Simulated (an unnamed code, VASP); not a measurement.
Two plane-wave programs on BeS

```xyz
2
Lattice="0.0000 2.3944 2.4343 2.3944 0.0000 2.4343 2.3944 2.3944 0.0000" Properties=species:S:1:pos:R:3 pbc="T T T"
Be    0.0000    0.0000    0.0000
S     1.1972    1.1972    1.2172
```

Change from the starting cell: biaxial_xy strain -1.6%.

Alike in both runs: task single point; functional HSE06; k mesh 6 × 6 × 6; no spin polarisation.

|  | VASP | unnamed code |
| --- | --- | --- |
| version | VASP 6.6.1 | unnamed code |
| potentials or method | VASP PAW PBE potentials, release 64 (Be, S) | plane waves, PAW |
| plane-wave cutoff (eV) | 520 | 420 |
| occupations | gaussian, width 0.01 eV | fixed |
| valence electrons in the cell | 8 | 8 |

|  | VASP | unnamed code | unnamed code less VASP |
| --- | --- | --- | --- |
| gap on the k mesh at the Fermi level (eV) | 3.92 | 3.93 | +0.009 |
| pressure (GPa) | 2.3 | 2.4 | +0.15 |
| traceless stress, the component that is largest in VASP (GPa) | -1.19 | -1.19 | -0.001 |

The unnamed code's warnings: stress exchange threshold loose, stress scf threshold loose.
